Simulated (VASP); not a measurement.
# BiN (P6_3/mmc) in VASP: single point with PBE

Aim: the single point of BiN with PBE.

All numbers are computed with VASP 6.6.1; they aren't measurements. Logs are shortened: lines on timing, memory, paths and dates and some standing lists are left out, and cuts for length are marked.

## (1) The cell of the first run

The structure is hexagonal, space group P6_3/mmc (No. 194). The conventional cell has a = 3.525 Å, b = 3.525 Å, c = 12.793 Å, α = 90.00°, β = 90.00°, γ = 120.00°. Within 3.6 Å of Bi (site symmetry -3m) lie 6 N at 2.57 Å and 8 Bi at 3.20 to 3.53 Å. Bi (site symmetry -6m2) has 6 N at 2.60 Å and 8 Bi at 3.20 to 3.53 Å within 3.6 Å. N (site symmetry 3m) has 6 Bi at 2.57 to 2.60 Å and 7 N at 3.25 to 3.53 Å within 3.6 Å.

The cell was generated, and may not be a known phase.

## (2) Single point, PBE

Input file INCAR:

```
SYSTEM = BiN
  PREC = Accurate
  ENCUT = 600
  EDIFF = 1E-6
  ISMEAR = 0
  SIGMA = 0.15
  LREAL = .FALSE.
  LASPH = .TRUE.
  NELM = 120
  ALGO = Normal
  ISIF = 2
  LWAVE = .FALSE.
  LCHARG = .FALSE.
  GGA = PE
  NBANDS = 50
  GGA_COMPAT = .FALSE.
```

Input file KPOINTS:

```
regular mesh
0
G
  3 3 2
  0 0 0
```

Input file POSCAR:

```
BiN
1.0
    3.5253095993      0.0000000000      0.0000000000
   -1.7626547996      3.0530076692      0.0000000000
    0.0000000000      0.0000000000     12.7933929157
Bi N
4 4
Direct
    0.0000000000      0.0000000000      0.0000000000
    0.0000000000      0.0000000000      0.5000000000
    0.0000000000      0.0000000000      0.2500000000
    0.0000000000      0.0000000000      0.7500000000
    0.3333333333      0.6666666667      0.6231467523
    0.6666666667      0.3333333333      0.1231467523
    0.6666666667      0.3333333333      0.3768532477
    0.3333333333      0.6666666667      0.8768532477
```

Potentials or basis: VASP PAW PBE potentials, release 64 (Bi_d, N).

The run is started by

```sh
cat potpaw_PBE.64/Bi_d/POTCAR potpaw_PBE.64/N/POTCAR > POTCAR
mpirun -np 1 vasp_std > vasp.out
```

OUTCAR:

```text
SYSTEM = BiN
   PREC = Accurate
   ENCUT = 600
   EDIFF = 1E-6
   ISMEAR = 0
   LREAL = .FALSE.
   LASPH = .TRUE.
   NELM = 120
   ISIF = 2
   GGA = PE

 ion  position               nearest neighbor table
   1  0.000  0.000  0.000-   6 2.57   8 2.57   8 2.57   6 2.57   6 2.57   8 2.57   3 3.20   4 3.20

   2  0.000  0.000  0.500-   5 2.57   7 2.57   5 2.57   7 2.57   7 2.57   5 2.57   3 3.20   4 3.20

   3  0.000  0.000  0.250-   6 2.60   7 2.60   6 2.60   7 2.60   6 2.60   7 2.60   1 3.20   2 3.20

   4  0.000  0.000  0.750-   5 2.60   8 2.60   5 2.60   8 2.60   5 2.60   8 2.60   1 3.20   2 3.20

   5  0.333  0.667  0.623-   2 2.57   2 2.57   2 2.57   4 2.60   4 2.60   4 2.60
   6  0.667  0.333  0.123-   1 2.57   1 2.57   1 2.57   3 2.60   3 2.60   3 2.60
   7  0.667  0.333  0.377-   2 2.57   2 2.57   2 2.57   3 2.60   3 2.60   3 2.60
   8  0.333  0.667  0.877-   1 2.57   1 2.57   1 2.57   4 2.60   4 2.60   4 2.60

  LATTYP: Found a hexagonal cell.
 ALAT       =     3.5253095993
 C/A-ratio  =     3.6290125889

  Lattice vectors:

 A1 = (   3.5253095993,   0.0000000000,   0.0000000000)
 A2 = (  -1.7626547996,   3.0530076692,   0.0000000000)
 A3 = (   0.0000000000,   0.0000000000,  12.7933929157)

Analysis of symmetry for initial positions (statically):
=====================================================================
 Subroutine PRICEL returns:
 Original cell was already a primitive cell.

 Routine SETGRP: Setting up the symmetry group for a
 hexagonal supercell.

 Subroutine GETGRP returns: Found 24 space group operations
 (whereof 12 operations were pure point group operations)
 out of a pool of 24 trial point group operations.

The static configuration has the point symmetry D_3d.
 The point group associated with its full space group is D_6h.

Analysis of symmetry for dynamics (positions and initial velocities):
=====================================================================
 Subroutine PRICEL returns:
 Original cell was already a primitive cell.

 Routine SETGRP: Setting up the symmetry group for a
 hexagonal supercell.

 Subroutine GETGRP returns: Found 24 space group operations
 (whereof 12 operations were pure point group operations)
 out of a pool of 24 trial point group operations.

The dynamic configuration has the point symmetry D_3d.
 The point group associated with its full space group is D_6h.

 Subroutine INISYM returns: Found 24 space group operations
 (whereof 12 operations are pure point group operations),
 and found     1 'primitive' translations

----------------------------------------------------------------------------------------

                                     Primitive cell

  volume of cell :     137.6927

  direct lattice vectors                    reciprocal lattice vectors
     3.525309599  0.000000000  0.000000000     0.283663029  0.163772926  0.000000000
    -1.762654800  3.053007669  0.000000000     0.000000000  0.327545853  0.000000000
     0.000000000  0.000000000 12.793392916     0.000000000  0.000000000  0.078165347

  length of vectors
     3.525309599  3.525309599 12.793392916     0.327545853  0.327545853  0.078165347

  position of ions in fractional coordinates (direct lattice)
     0.000000000  0.000000000  0.000000000
     0.000000000  0.000000000  0.500000000
     0.000000000  0.000000000  0.250000000
     0.000000000  0.000000000  0.750000000
     0.333333333  0.666666667  0.623146752
     0.666666667  0.333333333  0.123146752
     0.666666667  0.333333333  0.376853248
     0.333333333  0.666666667  0.876853248

  ion indices of the primitive-cell ions
   primitive index   ion index
                 1           1
                 2           2
                 3           3
                 4           4
                 5           5
                 6           6
                 7           7
                 8           8

----------------------------------------------------------------------------------------

 KPOINTS: regular mesh

Automatic generation of k-mesh.
 Grid dimensions read from file:
 generate k-points for:    3    3    2

 Generating k-lattice:

  Cartesian coordinates                     Fractional coordinates (reciprocal lattice)
     0.094554343  0.054590975  0.000000000     0.333333333  0.000000000  0.000000000
     0.000000000  0.109181951  0.000000000     0.000000000  0.333333333  0.000000000
     0.000000000  0.000000000  0.039082674     0.000000000  0.000000000  0.500000000

  Length of vectors
     0.109181951  0.109181951  0.039082674

  Shift w.r.t. Gamma in fractional coordinates (k-lattice)
     0.000000000  0.000000000  0.000000000

 Subroutine IBZKPT returns following result:
 ===========================================

 Found      6 irreducible k-points:

 Following reciprocal coordinates:
            Coordinates               Weight
  0.000000  0.000000  0.000000      1.000000
  0.333333  0.000000  0.000000      6.000000
  0.333333  0.333333  0.000000      2.000000
  0.000000  0.000000  0.500000      1.000000
  0.333333  0.000000  0.500000      6.000000
  0.333333  0.333333  0.500000      2.000000
   k-points           NKPTS =      6   k-points in BZ     NKDIM =      6   number of bands    NBANDS=     50
   number of dos      NEDOS =    301   number of ions     NIONS =      8
   total plane-waves  NPLWV =  84672
   dimension x,y,z NGX =    28 NGY =   28 NGZ =  108
   dimension x,y,z NGXF=    56 NGYF=   56 NGZF=  216
   ions per type =               4   4
   NGX,Y,Z   is equivalent  to a cutoff of  13.20, 13.20, 14.03 a.u.
   NGXF,Y,Z  is equivalent  to a cutoff of  26.41, 26.41, 28.07 a.u.
 SYSTEM =  BiN
   PREC   = accura    normal or accurate (medium, high low for compatibility)
   ISTART =      0    job   : 0-new  1-cont  2-samecut
   ICHARG =      2    charge: 1-file 2-atom 10-const
   ISPIN  =      1    spin polarized calculation?
   LNONCOLLINEAR =      F non collinear calculations
   LSORBIT =      F    spin-orbit coupling
   LASPH  =      T    aspherical Exc in radial PAW
   ENCUT  =  600.0 eV  44.10 Ry    6.64 a.u.   7.04  7.04 25.55*2*pi/ulx,y,z
   NELM   =    120;   NELMIN=  2; NELMDL= -5     # of ELM steps
   EDIFF  = 0.1E-05   stopping-criterion for ELM
   LREAL  =      F    real-space projection
   EDIFFG = 0.1E-04   stopping-criterion for IOM
   NSW    =      0    number of steps for IOM
   IBRION =     -1    ionic relax: 0-MD 1-quasi-New 2-CG
   NFREE  =      0    steps in history (QN), initial steepest desc. (CG)
   ISIF   =      2    stress and relaxation
   ISYM   =      2    0-nonsym 1-usesym 2-fastsym
   POTIM  = 0.5000    time-step for ionic-motion
   TEBEG  =    0.0;   TEEND  =   0.0 temperature during run
   PSTRESS=    0.0 pullay stress
   NELECT =      80.0000    total number of electrons
   NUPDOWN=      -1.0000    fix difference up-down
   EMIN   =  10.00;   EMAX   =-10.00  energy-range for DOS
   EFERMI =   0.00;   METHOD = LEGACY
   ISMEAR =     0;   SIGMA  =   0.15  broadening in eV -4-tet -1-fermi 0-gaus
   EFERMI_NEDOS =   21; number of points for ismear=-14 and -15
   IALGO  =     38    algorithm
   IMIX   =      4    mixing-type and parameters
     AMIX     =   0.40;   BMIX     =  1.00
     AMIX_MAG =   1.60;   BMIX_MAG =  1.00
  volume/ion in A,a.u.               =      17.21       116.15
  Fermi-wavevector in a.u.,A,eV,Ry     =   1.366054  2.581468 25.389879  1.866103
  Thomas-Fermi vector in A             =   2.492228
   LORBIT       =      0    0 simple, 1 ext, 2 COOP (PROOUT), +10 PAW based schemes
   GGA     = PE    functional components
   LHFCALC =     F    Hartree Fock is set to
   AEXX    =    0.0000 exact exchange contribution
   IVDW    =     0    specifies the selected vdW correction
   LEPSILON=     F    determine dielectric tensor
   LRPA    =     F    only Hartree local field effects (RPA)
 non-spin polarized calculation
 Gauss-broadening in eV      SIGMA  =   0.15
  energy-cutoff  :      600.00
  volume of cell :      137.69
 maximum number of plane-waves:      4623
   NGX = 15   NGY = 15   NGZ = 51

 number of electron      80.0000001 magnetization

 Free energy of the ion-electron system (eV)
  ---------------------------------------------------
  ext. energy  EPLUGINS =         0.00000000
  ---------------------------------------------------
  free energy    TOTEN  =       -41.54244466 eV

  energy without entropy =      -41.52345237  energy(sigma->0) =      -41.53294852

 E-fermi :   8.4574     XC(G=0): -11.1529

 val. band max:        8.0911274319   @ k =   0.3333   0.3333   0.0000
 cond. band min:       8.4575484023   @ k =   0.3333   0.3333   0.5000
 fundamental gap:      0.3664209705
 Fermi energy:         8.4574025128

 k-point     1 :       0.0000    0.0000    0.0000
  band No.  band energies     occupation
      1     -14.8612      2.00000
      2     -14.7256      2.00000
      3     -14.6967      2.00000
      4     -14.6967      2.00000
      5     -14.6956      2.00000
      6     -14.6956      2.00000
[... 42 lines left out ...]
     49      13.2154      0.00000
     50      13.6778      0.00000

 k-point     2 :       0.3333    0.0000    0.0000
  band No.  band energies     occupation
      1     -14.8240      2.00000
      2     -14.7389      2.00000
      3     -14.7125      2.00000
      4     -14.7103      2.00000
      5     -14.6702      2.00000
      6     -14.6496      2.00000
[... 42 lines left out ...]
     49      12.8968      0.00000
     50      13.0427      0.00000

 k-point     3 :       0.3333    0.3333    0.0000
  band No.  band energies     occupation
      1     -14.7899      2.00000
      2     -14.7012      2.00000
      3     -14.7012      2.00000
      4     -14.6496      2.00000
      5     -14.6496      2.00000
      6     -14.6419      2.00000
[... 42 lines left out ...]
     49      12.8905      0.00000
     50      13.4601      0.00000

 k-point     4 :       0.0000    0.0000    0.5000
  band No.  band energies     occupation
      1     -14.8155      2.00000
      2     -14.8155      2.00000
      3     -14.6962      2.00000
      4     -14.6962      2.00000
      5     -14.6962      2.00000
      6     -14.6962      2.00000
[... 42 lines left out ...]
     49      13.5521      0.00000
     50      13.5582      0.00000

 k-point     5 :       0.3333    0.0000    0.5000
  band No.  band energies     occupation
      1     -14.7833      2.00000
      2     -14.7833      2.00000
      3     -14.7062      2.00000
      4     -14.7062      2.00000
      5     -14.6879      2.00000
      6     -14.6879      2.00000
[... 42 lines left out ...]
     49      13.6757      0.00000
     50      13.6879      0.00000

 k-point     6 :       0.3333    0.3333    0.5000
  band No.  band energies     occupation
      1     -14.7407      2.00000
      2     -14.7407      2.00000
      3     -14.6920      2.00000
      4     -14.6920      2.00000
      5     -14.6654      2.00000
      6     -14.6654      2.00000
[... 42 lines left out ...]
     49      13.3768      0.00000
     50      13.4089      0.00000

------------------------ aborting loop because EDIFF is reached ----------------------------------------

  FORCE on cell =-STRESS in cart. coord.  units (eV):
  Direction    XX          YY          ZZ          XY          YZ          ZX
  --------------------------------------------------------------------------------------
  -------------------------------------------------------------------------------------
  Total       -0.0381973     -0.0381973     -0.1609690     -0.0000000     -0.0000000      0.0000000
  in kB       -0.4444595     -0.4444595     -1.8730179     -0.0000000     -0.0000000      0.0000000
  external PRESSURE =      -0.9206456 kB  Pullay stress =       0.0000000 kB

 VOLUME and BASIS-vectors are now :
 -----------------------------------------------------------------------------
  energy-cutoff  :      600.00
  volume of cell :      137.69
      direct lattice vectors                 reciprocal lattice vectors
     3.525309599  0.000000000  0.000000000     0.283663029  0.163772926  0.000000000
    -1.762654800  3.053007669  0.000000000     0.000000000  0.327545853  0.000000000
     0.000000000  0.000000000 12.793392916     0.000000000  0.000000000  0.078165347

 POSITION                                       TOTAL-FORCE (eV/Angst)
 -----------------------------------------------------------------------------------
      0.00000      0.00000      0.00000         0.000000      0.000000      0.000000
      0.00000      0.00000      6.39670         0.000000      0.000000      0.000000
      0.00000      0.00000      3.19835         0.000000     -0.000000      0.000000
      0.00000      0.00000      9.59504        -0.000000      0.000000      0.000000
     -0.00000      2.03534      7.97216         0.000000      0.000000      0.002258
      1.76265      1.01767      1.57546        -0.000000     -0.000000      0.002258
      1.76265      1.01767      4.82123        -0.000000     -0.000000     -0.002258
     -0.00000      2.03534     11.21793         0.000000     -0.000000     -0.002258
 -----------------------------------------------------------------------------------
    total drift:                               -0.000000     -0.000000      0.000000

  FREE ENERGIE OF THE ION-ELECTRON SYSTEM (eV)
  ---------------------------------------------------
  free  energy   TOTEN  =       -41.5424446640 eV

  energy  without entropy=      -41.5234523679  energy(sigma->0) =      -41.53294852
```

Wall time 65 s (1 thread of Intel Xeon (Emerald Rapids), shared host); peak memory 0.28 GiB.

What came out:

```yaml
Free_energy: -41.5424 eV
Pressure: -0.1 GPa
Band_gap_on_the_k_mesh: zero (bands 40 and 41 overlap by 0.37 eV)
```

Forces in eV/Å, atoms in the order of the input:
```
Bi   0.000  0.000  0.000
Bi   0.000  0.000  0.000
Bi   0.000  0.000  0.000
Bi   0.000  0.000  0.000
N    0.000  0.000  0.002
N    0.000  0.000  0.002
N    0.000  0.000 -0.002
N    0.000  0.000 -0.002
```

Caveat: the k points lie up to 0.69 Å⁻¹ apart; spin-orbit coupling is left out, which moves the levels of the heavy elements.

The gap in the log of VASP goes by the Fermi energy; the results here count the filled bands.